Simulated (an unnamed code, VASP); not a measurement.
Two plane-wave programs on BN

POSCAR

```
BN
1.0
    2.5439500013     -0.0381592500      0.0000000000
   -1.3050218806      2.2222049521      0.0000000000
    0.0000000000      0.0000000000      4.2078153363
B N
2 2
Direct
    0.3327892980      0.6667814970      0.0002324653
    0.6672107020      0.3332185030      0.5002324653
    0.3356412001      0.6668678577      0.3747675347
    0.6643587999      0.3331321423      0.8747675347
```

File INCAR.step1:

```
SYSTEM = BN
  ALGO = Normal
  EDIFF = 1E-5
  ENCUT = 520
  GGA = PE
  ISIF = 2
  ISMEAR = 0
  KPAR = 4
  LASPH = .True.
  LCHARG = .False.
  LREAL = .False.
  LWAVE = .True.
  NBANDS = 16
  NELM = 80
  PREC = Accurate
  SIGMA = 0.01
```

The input INCAR.step2:

```
SYSTEM = BN
  ALGO = Normal
  EDIFF = 1E-6
  ENCUT = 520
  GGA = PE
  HFSCREEN = 0.2079
  ISIF = 2
  ISMEAR = 0
  ISTART = 1
  KPAR = 4
  LASPH = .True.
  LCHARG = .False.
  LHFCALC = .True.
  LREAL = .False.
  LWAVE = .False.
  NBANDS = 16
  NELM = 80
  PREC = Accurate
  PRECFOCK = Normal
  SIGMA = 0.01
```

KPOINTS

```
k-points
0
Gamma
  9 9 4
  0 0 0
```

Input for the unnamed code:

```yaml
crystal:
  lattice:
    - [2.5439500013, -0.03815925, 0.0]
    - [-1.3050218806, 2.2222049521, 0.0]
    - [0.0, 0.0, 4.2078153363]
  atoms:
    - { symbol: B, position: [0.332789298, 0.666781497, 0.0002324653] }
    - { symbol: B, position: [0.667210702, 0.333218503, 0.5002324653] }
    - { symbol: "N", position: [0.3356412001, 0.6668678577, 0.3747675347] }
    - { symbol: "N", position: [0.6643587999, 0.3331321423, 0.8747675347] }
kpoints:
  mp_grid: { grid: [9, 9, 4] }
  band_path:
    path:
      - [0.0, 0.0, 0.0]
      - [0.5, 0.0, 0.0]
      - [0.3333333333, 0.3333333333, 0.0]
      - [0.0, 0.0, 0.5]
      - [0.5, 0.0, 0.5]
      - [0.3333333333, 0.3333333333, 0.5]
      - [0.1, 0.0, 0.0]
      - [0.333333, 0.328125, 0.0]
    npoints: 1
hamiltonian:
  xc: hse06
scf:
  occupations: { method: fixed }
  n_extra_bands: 5
output:
  forces: true
  stress: true
  eigenvalues: true
  write_density: true
  write_potential: true
  elf: true
  volumetric_format: npy
```

Change from the starting cell: shear_xy strain -3.0%.

Alike in both runs: task single point; functional HSE06; k mesh 9 × 9 × 4; no spin polarisation.

|  | VASP | unnamed code |
| --- | --- | --- |
| version | VASP 6.6.1 | unnamed code |
| potentials or method | VASP PAW PBE potentials, release 64 (B, N) | plane waves, PAW |
| plane-wave cutoff (eV) | 520 | 420 |
| occupations | gaussian, width 0.01 eV | fixed |
| valence electrons in the cell | 16 | 16 |

```tsv
	VASP	unnamed code	unnamed code less VASP
gap on the k mesh at the Fermi level (eV)	6.40	6.42	+0.018
pressure (GPa)	-3.7	-4.2	-0.49
traceless stress, the component that is largest in VASP (GPa)	12.70	12.63	-0.063
rms of the force components (eV/Å)	0.011	0.009	-0.0013
```

Atom by atom the forces differ by 0.003 eV/Å (rms over components). The unnamed code's warnings: stress exchange threshold loose, stress scf threshold loose.

Run times:

- unnamed code: 29 s of wall time on 4 threads of an Arm Neoverse V2, started by `dft run input.yaml --threads 4 --pin off --max-ram 4608MiB --backend cpu --events-out ev --progress --plain --runs-dir out`.

Each time is that of a single run on a host shared with other jobs, which can slow it. A time includes anything else that the run computed. The unnamed code was a development build.
